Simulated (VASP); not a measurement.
# Al32C (a cell with a defect) in VASP: relaxation of the atoms with PBE

Aim: the relaxation of the atoms of Al32C (a cell with a defect) with PBE.

Everything below comes from runs of VASP 6.6.1. Logs are shortened: lines on timing, memory, paths and dates and some standing lists are left out, and cuts for length are marked.

## (1) The cell of the first run

The cell holds a defect, 33 atoms: a = 8.100 Å, b = 8.100 Å, c = 8.100 Å, α = 90.00°, β = 90.00°, γ = 90.00°.

## (2) Relaxation of the atoms, PBE

Contents of INCAR:

```
  PREC = Accurate
  ENCUT = 520
  EDIFF = 1E-7
  ISMEAR = -1
  SIGMA = 0.1
  LREAL = Auto
  LASPH = True
  NELM = 80
  ALGO = Normal
  ISIF = 2
  LWAVE = False
  LCHARG = False
  GGA = PE
  IBRION = 2
  NSW = 80
  EDIFFG = -0.03
  KPAR = 4
```

Contents of KPOINTS:

```
Automatic mesh
0
Gamma
  3 3 3
```

Contents of POSCAR:

```
Al32C
1.0
    8.1000000000      0.0000000000      0.0000000000
    0.0000000000      8.1000000000      0.0000000000
    0.0000000000      0.0000000000      8.1000000000
Al C
32 1
Direct
    0.5000000000      0.0000000000      0.0000000000
    0.7500000000      0.2500000000      0.0000000000
    0.7500000000      0.0000000000      0.2500000000
    0.0000000000      0.0000000000      0.0000000000
    0.2500000000      0.2500000000      0.0000000000
    0.5000000000      0.5000000000      0.0000000000
    0.7500000000      0.7500000000      0.0000000000
    0.2500000000      0.0000000000      0.2500000000
    0.5000000000      0.2500000000      0.2500000000
    0.7500000000      0.5000000000      0.2500000000
    0.5000000000      0.0000000000      0.5000000000
    0.7500000000      0.2500000000      0.5000000000
    0.7500000000      0.0000000000      0.7500000000
    0.0000000000      0.5000000000      0.0000000000
    0.2500000000      0.7500000000      0.0000000000
    0.0000000000      0.2500000000      0.2500000000
    0.2500000000      0.5000000000      0.2500000000
    0.5000000000      0.7500000000      0.2500000000
    0.0000000000      0.0000000000      0.5000000000
    0.2500000000      0.2500000000      0.5000000000
    0.5000000000      0.5000000000      0.5000000000
    0.7500000000      0.7500000000      0.5000000000
    0.2500000000      0.0000000000      0.7500000000
    0.5000000000      0.2500000000      0.7500000000
    0.7500000000      0.5000000000      0.7500000000
    0.0000000000      0.7500000000      0.2500000000
    0.0000000000      0.5000000000      0.5000000000
    0.2500000000      0.7500000000      0.5000000000
    0.0000000000      0.2500000000      0.7500000000
    0.2500000000      0.5000000000      0.7500000000
    0.5000000000      0.7500000000      0.7500000000
    0.0000000000      0.7500000000      0.7500000000
    0.6146348000      0.6228163000      0.3834496000
```

Potentials or basis: VASP PAW PBE potentials, release 64 (Al, C).

Launch:

```bash
> cat potpaw_PBE.64/Al/POTCAR potpaw_PBE.64/C/POTCAR > POTCAR
> mpirun -np 4 vasp_std > vasp.out
```

OUTCAR:

```text
PREC = Accurate
   ENCUT = 520
   EDIFF = 1E-7
   ISMEAR = -1
   LREAL = Auto
   LASPH = True
   NELM = 80
   ISIF = 2
   GGA = PE
   IBRION = 2
   NSW = 80
   EDIFFG = -0.03

 ion  position               nearest neighbor table
   1  0.500  0.000  0.000-   2 2.86   3 2.86   5 2.86   7 2.86   8 2.86   9 2.86  13 2.86  15 2.86
                            18 2.86  23 2.86  24 2.86  31 2.86
   2  0.750  0.250  0.000-   1 2.86   3 2.86   4 2.86   6 2.86   9 2.86  10 2.86  13 2.86  14 2.86
                            16 2.86  24 2.86  25 2.86  29 2.86
   3  0.750  0.000  0.250-   1 2.86   2 2.86   4 2.86   7 2.86   9 2.86  11 2.86  12 2.86  16 2.86
                            18 2.86  19 2.86  22 2.86  26 2.86
   4  0.000  0.000  0.000-   2 2.86   3 2.86   5 2.86   7 2.86   8 2.86  13 2.86  15 2.86  16 2.86
                            23 2.86  26 2.86  29 2.86  32 2.86
   5  0.250  0.250  0.000-   1 2.86   4 2.86   6 2.86   8 2.86   9 2.86  14 2.86  16 2.86  17 2.86
                            23 2.86  24 2.86  29 2.86  30 2.86
   6  0.500  0.500  0.000-   2 2.86   5 2.86   7 2.86   9 2.86  10 2.86  15 2.86  17 2.86  18 2.86
                            24 2.86  25 2.86  30 2.86  31 2.86
   7  0.750  0.750  0.000-   1 2.86   3 2.86   4 2.86   6 2.86  10 2.86  13 2.86  14 2.86  18 2.86
                            25 2.86  26 2.86  31 2.86  32 2.86
   8  0.250  0.000  0.250-   1 2.86   4 2.86   5 2.86   9 2.86  11 2.86  15 2.86  16 2.86  18 2.86
                            19 2.86  20 2.86  26 2.86  28 2.86
   9  0.500  0.250  0.250-   1 2.86   2 2.86   3 2.86   5 2.86   6 2.86   8 2.86  10 2.86  11 2.86
[... 32 lines left out ...]
                            27 2.86  29 2.86  31 2.86  32 2.86
  26  0.000  0.750  0.250-   3 2.86   4 2.86   7 2.86   8 2.86  10 2.86  14 2.86  15 2.86  17 2.86
                            19 2.86  22 2.86  27 2.86  28 2.86
  27  0.000  0.500  0.500-  10 2.86  12 2.86  16 2.86  17 2.86  20 2.86  22 2.86  25 2.86  26 2.86
                            28 2.86  29 2.86  30 2.86  32 2.86
  28  0.250  0.750  0.500-   8 2.86  11 2.86  17 2.86  18 2.86  19 2.86  21 2.86  23 2.86  26 2.86
                            27 2.86  30 2.86  31 2.86  32 2.86
  29  0.000  0.250  0.750-   2 2.86   4 2.86   5 2.86  12 2.86  13 2.86  14 2.86  19 2.86  20 2.86
                            23 2.86  25 2.86  27 2.86  30 2.86
  30  0.250  0.500  0.750-   5 2.86   6 2.86  14 2.86  15 2.86  20 2.86  21 2.86  24 2.86  27 2.86
                            28 2.86  29 2.86  31 2.86  32 2.86
  31  0.500  0.750  0.750-   1 2.86   6 2.86   7 2.86  11 2.86  13 2.86  15 2.86  21 2.86  22 2.86
                            23 2.86  25 2.86  28 2.86  30 2.86
  32  0.000  0.750  0.750-   4 2.86   7 2.86  13 2.86  14 2.86  15 2.86  19 2.86  22 2.86  23 2.86
                            25 2.86  27 2.86  28 2.86  30 2.86
  33  0.615  0.623  0.383-  21 1.66  18 1.76  22 1.78  10 1.83

  LATTYP: Found a simple cubic cell.
 ALAT       =     8.1000000000

  Lattice vectors:

 A1 = (   8.1000000000,   0.0000000000,   0.0000000000)
 A2 = (   0.0000000000,   8.1000000000,   0.0000000000)
 A3 = (   0.0000000000,   0.0000000000,   8.1000000000)

Analysis of symmetry for initial positions (statically):
=====================================================================
 Subroutine PRICEL returns:
 Original cell was already a primitive cell.

 Routine SETGRP: Setting up the symmetry group for a
 simple cubic supercell.

 Subroutine GETGRP returns: Found  1 space group operations
 (whereof  1 operations were pure point group operations)
 out of a pool of 48 trial point group operations.

The static configuration has the point symmetry C_1 .

Analysis of symmetry for dynamics (positions and initial velocities):
=====================================================================
 Subroutine PRICEL returns:
 Original cell was already a primitive cell.

 Routine SETGRP: Setting up the symmetry group for a
 simple cubic supercell.

 Subroutine GETGRP returns: Found  1 space group operations
 (whereof  1 operations were pure point group operations)
 out of a pool of 48 trial point group operations.

The dynamic configuration has the point symmetry C_1 .

 Subroutine INISYM returns: Found  1 space group operations
 (whereof  1 operations are pure point group operations),
 and found     1 'primitive' translations

----------------------------------------------------------------------------------------

                                     Primitive cell

  volume of cell :     531.4410

  direct lattice vectors                    reciprocal lattice vectors
[... 111 lines left out ...]
  0.000000  0.333333  0.333333      2.000000
  0.333333  0.000000  0.333333      2.000000
 -0.333333  0.333333  0.000000      2.000000
 -0.333333  0.000000  0.333333      2.000000
  0.000000 -0.333333  0.333333      2.000000
  0.333333  0.333333  0.333333      2.000000
 -0.333333  0.333333  0.333333      2.000000
 -0.333333 -0.333333  0.333333      2.000000
  0.333333 -0.333333  0.333333      2.000000
   k-points           NKPTS =     14   k-points in BZ     NKDIM =     14   number of bands    NBANDS=     67
   number of dos      NEDOS =    301   number of ions     NIONS =     33
   total plane-waves  NPLWV = 216000
   dimension x,y,z NGX =    60 NGY =   60 NGZ =   60
   dimension x,y,z NGXF=   120 NGYF=  120 NGZF=  120
   ions per type =              32   1
   NGX,Y,Z   is equivalent  to a cutoff of  12.31, 12.31, 12.31 a.u.
   NGXF,Y,Z  is equivalent  to a cutoff of  24.63, 24.63, 24.63 a.u.
 SYSTEM =  unknown system
   PREC   = accura    normal or accurate (medium, high low for compatibility)
   ISTART =      0    job   : 0-new  1-cont  2-samecut
   ICHARG =      2    charge: 1-file 2-atom 10-const
   ISPIN  =      1    spin polarized calculation?
   LNONCOLLINEAR =      F non collinear calculations
   LSORBIT =      F    spin-orbit coupling
   LASPH  =      T    aspherical Exc in radial PAW
   ENCUT  =  520.0 eV  38.22 Ry    6.18 a.u.  15.06 15.06 15.06*2*pi/ulx,y,z
   NELM   =     80;   NELMIN=  2; NELMDL= -5     # of ELM steps
   EDIFF  = 0.1E-06   stopping-criterion for ELM
   LREAL  =      T    real-space projection
   EDIFFG = -.3E-01   stopping-criterion for IOM
   NSW    =     80    number of steps for IOM
   IBRION =      2    ionic relax: 0-MD 1-quasi-New 2-CG
   NFREE  =      1    steps in history (QN), initial steepest desc. (CG)
   ISIF   =      2    stress and relaxation
   ISYM   =      2    0-nonsym 1-usesym 2-fastsym
   POTIM  = 0.5000    time-step for ionic-motion
   TEBEG  =    0.0;   TEEND  =   0.0 temperature during run
   PSTRESS=    0.0 pullay stress
   NELECT =     100.0000    total number of electrons
   NUPDOWN=      -1.0000    fix difference up-down
   EMIN   =  10.00;   EMAX   =-10.00  energy-range for DOS
   EFERMI =   0.00;   METHOD = LEGACY
   ISMEAR =    -1;   SIGMA  =   0.10  broadening in eV -4-tet -1-fermi 0-gaus
   EFERMI_NEDOS =   21; number of points for ismear=-14 and -15
   IALGO  =     38    algorithm
   IMIX   =      4    mixing-type and parameters
     AMIX     =   0.40;   BMIX     =  1.00
     AMIX_MAG =   1.60;   BMIX_MAG =  1.00
  volume/ion in A,a.u.               =      16.10       108.68
  Fermi-wavevector in a.u.,A,eV,Ry     =   0.938116  1.772782 11.973962  0.880061
  Thomas-Fermi vector in A             =   2.065295
   LORBIT       =      0    0 simple, 1 ext, 2 COOP (PROOUT), +10 PAW based schemes
   GGA     = PE    functional components
   LHFCALC =     F    Hartree Fock is set to
   AEXX    =    0.0000 exact exchange contribution
   IVDW    =     0    specifies the selected vdW correction
   LEPSILON=     F    determine dielectric tensor
   LRPA    =     F    only Hartree local field effects (RPA)
 conjugate gradient relaxation of ions
 non-spin polarized calculation
  energy-cutoff  :      520.00
  volume of cell :      531.44
 maximum number of plane-waves:     14358
   NGX = 31   NGY = 31   NGZ = 31

--------------------------------------- Ionic step        1  -------------------------------------------

 number of electron     100.0000000 magnetization

 Free energy of the ion-electron system (eV)
  ---------------------------------------------------
  ext. energy  EPLUGINS =         0.00000000
  ---------------------------------------------------
  free energy    TOTEN  =      -126.30730774 eV

  energy without entropy =     -125.91896507  energy(sigma->0) =     -126.11313641

------------------------ aborting loop because EDIFF is reached ----------------------------------------

  FORCE on cell =-STRESS in cart. coord.  units (eV):
  Direction    XX          YY          ZZ          XY          YZ          ZX
  --------------------------------------------------------------------------------------
  -------------------------------------------------------------------------------------
  Total       10.8497863     11.3835095     11.0341287      2.6106592     -3.1581892     -1.0232709
  in kB       32.7097112     34.3187690     33.2654629      7.8705614     -9.5212436     -3.0849358
  external PRESSURE =      33.4313144 kB  Pullay stress =       0.0000000 kB
[... 182 lines left out ...]
  FREE ENERGIE OF THE ION-ELECTRON SYSTEM (eV)
  ---------------------------------------------------
  free  energy   TOTEN  =      -127.5838009297 eV

  energy  without entropy=     -127.1801284602  energy(sigma->0) =     -127.38196469

[... ionic steps 4 to 11 ...]

--------------------------------------- Ionic step       12  -------------------------------------------

 number of electron     100.0000001 magnetization

------------------------ aborting loop because EDIFF is reached ----------------------------------------
[... 129 lines left out ...]
--------------------------------------- Ionic step       14  -------------------------------------------

 number of electron     100.0000001 magnetization

 Free energy of the ion-electron system (eV)
  ---------------------------------------------------
  ext. energy  EPLUGINS =         0.00000000
  ---------------------------------------------------
  free energy    TOTEN  =      -127.88928295 eV

  energy without entropy =     -127.48577403  energy(sigma->0) =     -127.68752849

 E-fermi :   7.9477     XC(G=0): -10.2373

 val. band max:        7.8897487561   @ k =   0.0000   0.3333   0.0000
 cond. band min:       7.9490376085   @ k =   0.0000  -0.3333   0.3333
 fundamental gap:      0.0592888524
 Fermi energy:         7.9476791140

 k-point     1 :       0.0000    0.0000    0.0000
  band No.  band energies     occupation
      1      -4.0720      2.00000
      2      -2.6824      2.00000
      3      -0.9452      2.00000
      4      -0.9427      2.00000
      5      -0.9403      2.00000
      6      -0.8943      2.00000
[... 899 lines left out ...]
     61       9.7626      0.00000
     62       9.8172      0.00000
 [bands above 62 left out]

------------------------ aborting loop because EDIFF is reached ----------------------------------------

  FORCE on cell =-STRESS in cart. coord.  units (eV):
  Direction    XX          YY          ZZ          XY          YZ          ZX
  --------------------------------------------------------------------------------------
  -------------------------------------------------------------------------------------
  Total        4.9942820      5.0144421      5.0067065      0.0358565     -0.0636418      0.0174158
  in kB       15.0566580     15.1174363     15.0941151      0.1080996     -0.1918659      0.0525047
  external PRESSURE =      15.0894031 kB  Pullay stress =       0.0000000 kB
[... 48 lines left out ...]
  FREE ENERGIE OF THE ION-ELECTRON SYSTEM (eV)
  ---------------------------------------------------
  free  energy   TOTEN  =      -127.8892829503 eV

  energy  without entropy=     -127.4857740336  energy(sigma->0) =     -127.68752849

 reached required accuracy - stopping structural energy minimisation
```

It took 17 min on 4 MPI ranks of AMD EPYC 9R45 (Zen 5), shared host; peak memory 0.73 GiB.

Results:

```
Free energy                  : -127.8893 eV
Energy gained by relaxing    : 47.9 meV/atom
Ionic steps                  : 14
Pressure after relaxing      : 1.5 GPa
Largest force after relaxing : 0.029 eV/Å
Band gap on the k mesh       : zero (bands 50 and 51 overlap by 0.29 eV)
```

Forces in eV/Å, atoms in the order of the input:
```
Al   0.002  0.000  0.000
Al  -0.007 -0.002 -0.002
Al  -0.002 -0.002  0.002
Al  -0.003 -0.002  0.003
Al   0.000  0.001  0.003
Al  -0.001  0.000  0.002
Al  -0.002 -0.001  0.001
Al   0.000  0.000  0.006
Al  -0.001  0.001  0.003
Al   0.016 -0.018 -0.016
Al   0.000 -0.001  0.000
Al  -0.003  0.001  0.000
Al  -0.007  0.001  0.001
Al   0.002  0.004 -0.002
Al   0.000 -0.004  0.000
Al   0.002 -0.002  0.007
Al   0.000  0.001  0.003
Al  -0.014  0.009 -0.006
Al   0.000  0.000 -0.002
Al   0.002  0.002 -0.001
Al   0.009  0.013 -0.010
Al   0.003  0.007  0.012
Al   0.001 -0.002 -0.001
Al   0.001  0.002 -0.002
Al  -0.004  0.001 -0.001
Al  -0.001 -0.002  0.002
Al  -0.002  0.000  0.001
Al   0.000 -0.002  0.000
Al  -0.003  0.001  0.000
Al   0.001  0.003 -0.002
Al   0.000 -0.002 -0.001
Al   0.000 -0.005  0.000
C    0.012 -0.003 -0.003
```

Step by step:
```csv
step,energy change (eV),largest force (eV/Å),pressure (GPa)
1,0.0000,7.3391,3.34
2,-1.0723,2.6316,1.72
3,-1.2765,1.9187,1.92
4,-1.5275,0.3030,1.44
5,-1.5298,0.2173,1.47
6,-1.5585,0.1597,1.48
7,-1.5745,0.2350,1.51
8,-1.5789,0.1284,1.50
9,-1.5790,0.1096,1.50
10,-1.5811,0.0746,1.49
11,-1.5813,0.0589,1.49
12,-1.5818,0.0358,1.50
13,-1.5818,0.0379,1.51
14,-1.5820,0.0290,1.51
```

Final structure:
```
CELL_PARAMETERS angstrom
8.10000 0.00000 0.00000
0.00000 8.10000 0.00000
0.00000 0.00000 8.10000
ATOMIC_POSITIONS crystal
Al 0.50049 0.00234 0.99774
Al 0.74949 0.24813 0.99834
Al 0.75315 0.00307 0.24684
Al 0.00153 0.00171 0.99843
Al 0.24805 0.24824 0.99850
Al 0.49670 0.49678 0.99714
Al 0.75310 0.75315 0.99705
Al 0.24748 0.00223 0.25056
Al 0.49663 0.24688 0.24689
Al 0.76168 0.48848 0.23841
Al 0.49669 0.00291 0.50330
Al 0.75312 0.24686 0.50337
Al 0.74945 0.00210 0.75236
Al 0.00167 0.50045 0.99831
Al 0.24744 0.74942 0.99782
Al 0.00165 0.24812 0.25052
Al 0.24680 0.49665 0.24685
Al 0.48723 0.76308 0.23665
Al 0.00210 0.00220 0.49952
Al 0.24702 0.24719 0.49955
Al 0.48607 0.48547 0.51411
Al 0.76299 0.76262 0.51246
Al 0.24810 0.00158 0.75186
Al 0.50046 0.24716 0.75298
Al 0.75316 0.49665 0.75322
Al 0.00291 0.75313 0.24692
Al 0.00285 0.49679 0.50328
Al 0.24688 0.75315 0.50335
Al 0.00148 0.24822 0.75192
Al 0.24712 0.50044 0.75285
Al 0.49665 0.75314 0.75311
Al 0.00207 0.74944 0.75242
C 0.62244 0.62503 0.37683
```

Levels at points of the mesh, in eV from the Fermi level:
| k point | band 48 | band 49 | band 50 | band 51 | band 52 | band 53 |
| --- | --- | --- | --- | --- | --- | --- |
| (0.00, 0.00, 0.00) | -0.48 | 0.11 | 0.11 | 0.11 | 0.57 | 0.58 |

The gap in the log of VASP goes by the Fermi energy; the results here count the filled bands.